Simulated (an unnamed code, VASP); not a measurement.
Ba5Ge2F2: VASP beside the unnamed code

```xyz
9
Lattice="5.8919 0.0000 0.0000 -2.9459 5.1025 0.0000 0.0000 0.0000 11.7404" Properties=species:S:1:pos:R:3 pbc="T T T"
Ba    0.0000    3.4017    3.2076
Ba    2.9459    1.7008    3.2076
Ba    2.9459    1.7008    8.5327
Ba    0.0000    3.4017    8.5327
Ba    0.0000    0.0000    5.8702
Ge    0.0000    3.4017    0.0000
Ge    2.9459    1.7008    0.0000
F     0.0000    3.4017    5.8702
F     2.9459    1.7008    5.8702
```

Alike in both runs: functional PBE; k mesh 6 × 6 × 4; occupations gaussian, width 0.1 eV; no spin polarisation.

The unnamed code relaxed the structure, and its values are those at the end. VASP's run is a single point on that final structure, the one shown.

```csv
,VASP,unnamed code
version,VASP 6.6.1,unnamed code
potentials or method,"VASP PAW PBE potentials, release 64 (Ba_sv, Ge_d, F)","scalar-relativistic, plane waves, PAW"
plane-wave cutoff (eV),520,420
valence electrons in the cell,92,92
```

The unnamed code gave:

| Quantity | Value |
| --- | --- |
| gap on the k mesh at the Fermi level (eV) | none |
| pressure (GPa) | 0.0 |
| rms of the force components (eV/Å) | 0.001 |

**Question.** Estimate VASP's values.

**Answer.** gap on the k mesh at the Fermi level (eV): none; pressure (GPa): 0.4; rms of the force components (eV/Å): 0.018.

A gap of «none» marks a metal or a gap that the smearing closes.

Spin-orbit coupling is off throughout.

Run times:

|  | VASP | unnamed code |
| --- | --- | --- |
| wall time | not given | 40 s |
| run on | 1 core | 1 thread |
| processor | Intel Xeon Platinum 8259CL (Skylake/Cascade Lake) | Intel Xeon 6975P-C (Granite Rapids) |
| launch command | `mpirun -np 1 vasp_std > vasp.out` | `dft run input.yaml --threads 1 --pin off --max-ram 2560MiB --backend cpu --events-out ev --progress --plain --runs-dir out` |

Each time is that of a single run on a shared host, so it is rough. The unnamed code's time covers its whole relaxation, of 2 steps. The unnamed code was a development build.
